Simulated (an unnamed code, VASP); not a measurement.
**In2Te2O: VASP beside the unnamed code**

The input INCAR:

```
PREC = Accurate
ENCUT = 520
EDIFF = 1E-6
ISMEAR = 0
SIGMA = 0.1
LREAL = F
LASPH = T
NELM = 100
ALGO = Normal
ISIF = 2
LWAVE = F
LCHARG = T
GGA = PE
LELF = T
LVHAR = T
NBANDS = 55
```

File KPOINTS:

```
regular mesh
0
Gamma
  3 3 1
```

The input POSCAR:

```
In2Te2O
1.0
    4.4364485183      0.0000000000      0.0000000000
   -2.2182242591      3.8420771195      0.0000000000
    0.0000000000      0.0000000000     20.9946894218
In Te O
4 4 2
Direct
    0.0000000000      0.0000000000      0.4061586151
    0.0000000000      0.0000000000      0.9061586151
    0.0000000000      0.0000000000      0.0938413849
    0.0000000000      0.0000000000      0.5938413849
    0.3333333333      0.6666666667      0.1555638955
    0.3333333333      0.6666666667      0.6555638955
    0.6666666667      0.3333333333      0.3444361045
    0.6666666667      0.3333333333      0.8444361045
    0.0000000000      0.0000000000      0.0000000000
    0.0000000000      0.0000000000      0.5000000000
```

Input for the unnamed code:

```yaml
crystal:
  lattice:
    - [4.4364485183, 0.0, 0.0]
    - [-2.2182242591, 3.8420771195, 0.0]
    - [0.0, 0.0, 20.9946894218]
  atoms:
    - { symbol: In, position: [0.0, 0.0, 0.4061586151] }
    - { symbol: In, position: [0.0, 0.0, 0.9061586151] }
    - { symbol: In, position: [0.0, 0.0, 0.0938413849] }
    - { symbol: In, position: [0.0, 0.0, 0.5938413849] }
    - { symbol: Te, position: [0.3333333333, 0.6666666667, 0.1555638955] }
    - { symbol: Te, position: [0.3333333333, 0.6666666667, 0.6555638955] }
    - { symbol: Te, position: [0.6666666667, 0.3333333333, 0.3444361045] }
    - { symbol: Te, position: [0.6666666667, 0.3333333333, 0.8444361045] }
    - { symbol: O, position: [0.0, 0.0, 0.0] }
    - { symbol: O, position: [0.0, 0.0, 0.5] }
basis:
  ecutwfc: 420
kpoints:
  mp_grid: { grid: [3, 3, 1] }
hamiltonian:
  xc: pbe
scf:
  occupations: { method: gaussian, width: 0.1 }
  lower_state_search: "off"
output:
  forces: true
  stress: true
  eigenvalues: true
```

Alike in both runs: task single point; functional PBE; k mesh 3 × 3 × 1; occupations gaussian, width 0.1 eV; no spin polarisation.

|  | VASP | unnamed code |
| --- | --- | --- |
| version | VASP 6.6.1 | unnamed code |
| potentials or method | VASP PAW PBE potentials, release 64 (In_d, Te, O) | scalar-relativistic, plane waves, PAW |
| plane-wave cutoff (eV) | 520 | 420 |
| valence electrons in the cell | 88 | 128 |

|  | VASP | unnamed code | unnamed code less VASP |
| --- | --- | --- | --- |
| gap on the k mesh at the Fermi level (eV) | 1.05 | 1.07 | +0.026 |
| least direct gap on the mesh (eV) | 1.05 | 1.07 | +0.026 |
| pressure (GPa) | 0.6 | 0.5 | -0.06 |
| traceless stress, the component that is largest in VASP (GPa) | -0.28 | -0.46 | -0.177 |
| rms of the force components (eV/Å) | 0.022 | 0.007 | -0.0154 |

Atom by atom the forces differ by 0.019 eV/Å (rms over components). VASP's potentials hold 88 valence electrons a cell and the unnamed code's 128, so a difference there can come from the potentials and not from the codes.

The k mesh is coarse, so the values compare programs but aren't converged. Neither program's run includes spin-orbit coupling.

Cost of the runs:

- unnamed code: 9.8 s of wall time on 1 thread of an Intel Xeon at 2.5 GHz (Skylake/Cascade Lake), started by `dft run input.yaml --threads 1 --pin off --max-ram 2560MiB --backend cpu --events-out ev --progress --plain --runs-dir out`.

Each time is that of a single run on a shared host, so it is rough. A run may also have computed things that aren't shown. The unnamed code was a development build. These times show the scale of the cost.
